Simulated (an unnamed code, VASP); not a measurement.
# Al3InAs4: VASP beside the unnamed code

INCAR

```
SYSTEM = Al3InAs4
PREC     = Accurate       ! precision mode
ENCUT    = 510            ! plane-wave cutoff, eV
EDIFF    = 1E-7           ! SCF threshold, eV
ISMEAR   = 0              ! smearing method
SIGMA    = 0.1            ! smearing width, eV
LREAL    = .False.        ! projectors in reciprocal space
LASPH    = .True.         ! aspherical terms in the spheres
NELM     = 120            ! most SCF steps
ALGO     = Normal         ! electronic algorithm
ISIF     = 3              ! what is computed and relaxed
LWAVE    = .False.        ! write WAVECAR
LCHARG   = .False.        ! write CHGCAR
GGA      = PE             ! functional
IBRION   = 2              ! ionic algorithm
NSW      = 90             ! ionic steps
EDIFFG   = -0.04          ! ionic threshold
GGA_COMPAT= .False.      
NELMIN   = 4
```

File KPOINTS:

```
Automatic mesh
0
Gamma
  4 4 4
  0 0 0
```

File POSCAR:

```
Al3InAs4
1.0
    5.5161760600      0.0000000000      0.0000000000
    0.0000000000      5.5161760600      0.0000000000
    0.0000000000      0.0000000000      5.5161760600
Al In As
3 1 4
Direct
    0.5000000000      0.0000000000      0.0000000000
    0.0000000000      0.0000000000      0.5000000000
    0.0000000000      0.5000000000      0.0000000000
    0.5000000000      0.5000000000      0.5000000000
    0.7500000000      0.2500000000      0.7500000000
    0.7500000000      0.7500000000      0.2500000000
    0.2500000000      0.2500000000      0.2500000000
    0.2500000000      0.7500000000      0.7500000000
```

Input for the unnamed code:

```yaml
crystal:
  lattice:
    - [5.51617606, 0.0, 0.0]
    - [0.0, 5.51617606, 0.0]
    - [0.0, 0.0, 5.51617606]
  atoms:
    - { symbol: Al, position: [0.5, 0.0, 0.0] }
    - { symbol: Al, position: [0.0, 0.0, 0.5] }
    - { symbol: Al, position: [0.0, 0.5, 0.0] }
    - { symbol: In, position: [0.5, 0.5, 0.5] }
    - { symbol: As, position: [0.75, 0.25, 0.75] }
    - { symbol: As, position: [0.75, 0.75, 0.25] }
    - { symbol: As, position: [0.25, 0.25, 0.25] }
    - { symbol: As, position: [0.25, 0.75, 0.75] }
basis:
  ecutwfc: 420
kpoints:
  mp_grid: { grid: [4, 4, 4] }
hamiltonian:
  xc: pbe
scf:
  occupations: { method: gaussian, width: 0.1 }
  lower_state_search: "off"
output:
  forces: true
  stress: true
  eigenvalues: true
relax:
  adjacent_minimum: "off"
  f_tol: 0.04
  max_steps: 70
  cell: { stress_tol: 0.4 }
```

Alike in both runs: task relaxation of cell and atoms; functional PBE; k mesh 4 × 4 × 4; occupations gaussian, width 0.1 eV; no spin polarisation.

|  | VASP | unnamed code |
| --- | --- | --- |
| version | VASP 6.6.1 | unnamed code |
| potentials or method | VASP PAW PBE potentials, release 64 (Al, In_d, As_d) | scalar-relativistic, plane waves, PAW |
| plane-wave cutoff (eV) | 510 | 420 |
| valence electrons in the cell | 82 | 82 |

|  | VASP | unnamed code | unnamed code less VASP |
| --- | --- | --- | --- |
| gap on the k mesh at the Fermi level, each at its own relaxed structure (eV) | 1.15 | 1.19 | +0.048 |
| relaxed volume (Å³/atom) | 24.88 | 24.71 | -0.168 |
| relaxed length of the cell vector where the two differ most in proportion (Å) | 5.839 | 5.825 | -0.0131 |

Noted on VASP's run: the volume moved by over 15 %.

Time and hardware:

- unnamed code: 32 s of wall time on 1 thread of an Intel Xeon Platinum 8259CL (Skylake/Cascade Lake), started by `dft run input.yaml --threads 1 --pin off --max-ram 2560MiB --backend cpu --events-out ev --progress --plain --runs-dir out`.

Each time is that of a single run on a shared host, so it is rough. The unnamed code's time covers its whole relaxation, of 4 steps. The unnamed code was a development build.
